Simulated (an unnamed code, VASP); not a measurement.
**Two plane-wave programs on CuO**

File INCAR:

```
SYSTEM = CuO
ALGO = Normal
EDIFF = 1E-6
ENCUT = 1340
GGA = CA
GGA_COMPAT = .False.
ISIF = 2
ISMEAR = 0
ISPIN = 2
LASPH = .True.
LCHARG = .False.
LDAU = .True.
LDAUJ = 0 0
LDAUL = 2 -1
LDAUPRINT = 1
LDAUTYPE = 2
LDAUU = 6 0
LMAXMIX = 4
LORBIT = 11
LREAL = .False.
LWAVE = .False.
MAGMOM = 0.44 0.67
NBANDS = 24
NELM = 200
PREC = Accurate
SIGMA = 0.05
```

KPOINTS

```
k-points
0
Gamma
  8 8 7
  0 0 0
```

The input POSCAR:

```
CuO
1.0
    2.8363251100      0.0000000000      0.0000000000
   -1.4181625500      2.4563296000      0.0000000000
    0.0000000000      0.0000000000      2.7681127800
Cu O
1 1
Direct
    0.0000000000      0.0000000000      0.0000000000
    0.6666666667      0.3333333333      0.5000000000
```

Input for the unnamed code:

```yaml
crystal:
  lattice:
    - [2.83632511, 0.0, 0.0]
    - [-1.41816255, 2.4563296, 0.0]
    - [0.0, 0.0, 2.76811278]
  atoms:
    - { symbol: Cu, position: [0.0, 0.0, 0.0], spin: 1.0 }
    - { symbol: O, position: [0.6666666667, 0.3333333333, 0.5] }
basis:
  ecutwfc: 420
  ecutrho_ratio: 4
kpoints:
  mp_grid: { grid: [8, 8, 7] }
hamiltonian:
  xc: lda
  hubbard:
    sites:
      - { site: 0, l: d, u_eff: 6.0, starting_ns: [{ spin: up, occupation_matrix: s0up }, { spin: down, occupation_matrix: s0down }] }
    occupation_matrices:
      s0up:
        matrix:
          - [0.97, 0.0, 0.0, 0.0, 0.0]
          - [0.0, 0.97, 0.0, 0.0, 0.0]
          - [0.0, 0.0, 0.97, 0.0, 0.0]
          - [0.0, 0.0, 0.0, 0.97, 0.0]
          - [0.0, 0.0, 0.0, 0.0, 0.97]
      s0down:
        matrix:
          - [0.97, 0.0, 0.0, 0.0, 0.0]
          - [0.0, 0.02, 0.0, 0.0, 0.0]
          - [0.0, 0.0, 0.97, 0.0, 0.0]
          - [0.0, 0.0, 0.0, 0.97, 0.0]
          - [0.0, 0.0, 0.0, 0.0, 0.97]
    ns_hold: { iters: 12 }
scf:
  occupations: { method: gaussian, width: 0.05 }
  lower_state_search: "off"
  max_iter: 150
output:
  forces: true
  stress: true
  eigenvalues: true
  populations: true
  hubbard: { sites: [{ site: 0, l: d }] }
magnetization:
  spin_polarized: true
```

Alike in both runs: task single point; functional LDA; k mesh 8 × 8 × 7; occupations gaussian, width 0.05 eV; collinear spin; Hubbard terms Cu d U = 6.0 eV.

|  | VASP | unnamed code |
| --- | --- | --- |
| version | VASP 6.6.1 | unnamed code |
| potentials or method | VASP PAW LDA potentials, release 64 (Cu_sv_GW, O_h) | scalar-relativistic, plane waves, PAW |
| plane-wave cutoff (eV) | 1340 | 420 |
| valence electrons in the cell | 25 | 25 |

```csv
,VASP,unnamed code,unnamed code less VASP
gap on the k mesh at the Fermi level (eV),none,none,-
pressure (GPa),-16.0,-10.1,+5.89
"traceless stress, the component that is largest in VASP (GPa)",-8.57,-6.00,+2.574
net moment per atom (μB),0.50,0.50,0.000
size of the moment on the site where the two differ most (μB),0.35,0.61,+0.255
```

LDA's correlation is that of Perdew and Zunger in VASP and of Perdew and Wang (1992) in the unnamed code. Site moments also hang on the region over which each program counts them. The programs project onto different local orbitals, so the same U acts differently, and such runs can settle in different states. A gap of «none» marks a metal or a gap that the smearing closes. The unnamed code's warnings: filled band counts differ across k points, specified occupation not kept, symmetry narrowed by occupation matrices.

Run times:

- unnamed code: 9.1 s of wall time on 2 threads of an Intel Xeon Platinum 8488C (Sapphire Rapids), started by `dft run input.yaml --threads 2 --pin off --max-ram 3072MiB --backend cpu --events-out ev --progress --plain --runs-dir out`.

Each run was timed once on a shared host, so it is rough. A time includes anything else that the run computed. The unnamed code was a development build. These times show the scale of the cost.
